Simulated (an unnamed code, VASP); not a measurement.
One calculation of Mn, two programs

File INCAR:

```
PREC = Accurate
ENCUT = 520
EDIFF = 1E-6
ISMEAR = -1
SIGMA = 0.05
LREAL = F
LASPH = T
NELM = 150
ALGO = Normal
ISIF = 2
LWAVE = F
LCHARG = F
ISPIN = 2
MAGMOM = 2.226 -2.226
LORBIT = 11
LMAXMIX = 4
GGA = PE
NBANDS = 24
```

Contents of KPOINTS:

```
regular mesh
0
Gamma
  19 19 19
```

POSCAR

```
Mn
1.0
    0.0000000000      2.3731139387      2.3731139387
    2.3731139387      0.0000000000      2.3731139387
    2.3731139387      2.3731139387      0.0000000000
Mn
2
Direct
    0.0000000000      0.0000000000      0.0000000000
    0.5000000000      0.5000000000      0.5000000000
```

Input for the unnamed code:

```yaml
crystal:
  lattice:
    - [0.0, 2.3731139387, 2.3731139387]
    - [2.3731139387, 0.0, 2.3731139387]
    - [2.3731139387, 2.3731139387, 0.0]
  atoms:
    - { symbol: Mn, position: [0.0, 0.0, 0.0], spin: 2.226 }
    - { symbol: Mn, position: [0.5, 0.5, 0.5], spin: -2.226 }
hamiltonian:
  xc: pbe
  pseudopotentials:
    kind: paw
    paw:
      Mn: "pseudopotentials/Mn.paw"
basis:
  ecutwfc: 420
  fft_grid_basis: typed
kpoints:
  mp_grid: { grid: [19, 19, 19], shift: [0, 0, 0] }
magnetization:
  spin_polarized: true
scf:
  occupations: { method: fermi_dirac, width: 0.05 }
```

Alike in both runs: task single point; functional PBE; k mesh 19 × 19 × 19; occupations fermi-dirac, width 0.05 eV; collinear spin.

|  | VASP | unnamed code |
| --- | --- | --- |
| version | VASP 6.6.1 | unnamed code |
| potentials or method | VASP PAW PBE potentials, release 64 (Mn_pv) | plane waves (420 eV) with PAW, scalar-relativistic |
| plane-wave cutoff (eV) | 520 | 420 |
| valence electrons in the cell | 26 | 30 |

|  | VASP | unnamed code | unnamed code less VASP |
| --- | --- | --- | --- |
| net moment per atom (μB) | 0.00 | 0.00 | 0.000 |
| size of the moment on the site where the two differ most (μB) | 2.36 | 2.24 | -0.123 |

Site moments also hang on the region over which each program counts them. With one functional, cell and mesh, what is left measures potentials, basis and numerics. VASP's potentials hold 26 valence electrons a cell and the unnamed code's 30, so a difference there can come from the potentials and not from the codes.

Run times:

- unnamed code: 19 s of wall time on 1 thread of an Intel Xeon Platinum 8259CL (Skylake/Cascade Lake), started by `dft run input.yaml --threads 1 --pin off --max-ram 3584MiB --backend cpu --events-out ev --progress --plain --runs-dir out`.

Each run was timed once on a host shared with other jobs, which can slow it. A run may also have computed things that aren't shown. The unnamed code was a development build. These times show the scale of the cost.
